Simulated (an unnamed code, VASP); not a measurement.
GeW4: VASP beside the unnamed code

```
Ge W
1.0
    -2.86551    2.86551    2.86551
     2.86551   -2.86551    2.86551
     2.86551    2.86551   -2.86551
Ge W
1 4
Cartesian
  0.0000 0.0000 0.0000
  1.4335 1.4335 1.4335
  -1.4320 1.4320 1.4320
  1.4320 1.4320 -1.4320
  1.4320 -1.4320 1.4320
```

Change from the starting cell: species swapped into the GeF4 type (I-43m, No. 217).

Alike in both runs: functional PBE; k mesh 4 × 4 × 4; occupations gaussian, width 0.1 eV; no spin polarisation.

The unnamed code relaxed the structure, and its values are those at the end. VASP's run is a single point on that final structure, the one shown.

```csv
,VASP,unnamed code
version,VASP 6.6.1,unnamed code
potentials or method,"VASP PAW PBE potentials, release 64 (Ge_d, W_sv)","scalar-relativistic, plane waves, PAW"
plane-wave cutoff (eV),520,420
valence electrons in the cell,70,70
```

|  | VASP | unnamed code | unnamed code less VASP |
| --- | --- | --- | --- |
| gap on the k mesh at the Fermi level (eV) | none | none | - |
| pressure (GPa) | 0.5 | 0.2 | -0.29 |
| rms of the force components (eV/Å) | 0.021 | 0.021 | -0.0001 |

A gap of «none» marks a metal or a gap that the smearing closes. The functional is the same, so the differences come from potentials, cutoffs and numerics.

The k mesh is coarse, so the values compare programs but aren't converged. Neither program's run includes spin-orbit coupling.

Time and hardware:

- unnamed code: 29 s of wall time on 1 thread of an Arm Neoverse V1, started by `dft run input.yaml --threads 1 --pin off --max-ram 2560MiB --backend cpu --events-out ev --progress --plain --runs-dir out`.

Each run was timed once on a shared host, so it is rough. The unnamed code's time covers its whole relaxation, of 7 steps. The unnamed code was a development build. These times show the scale of the cost.
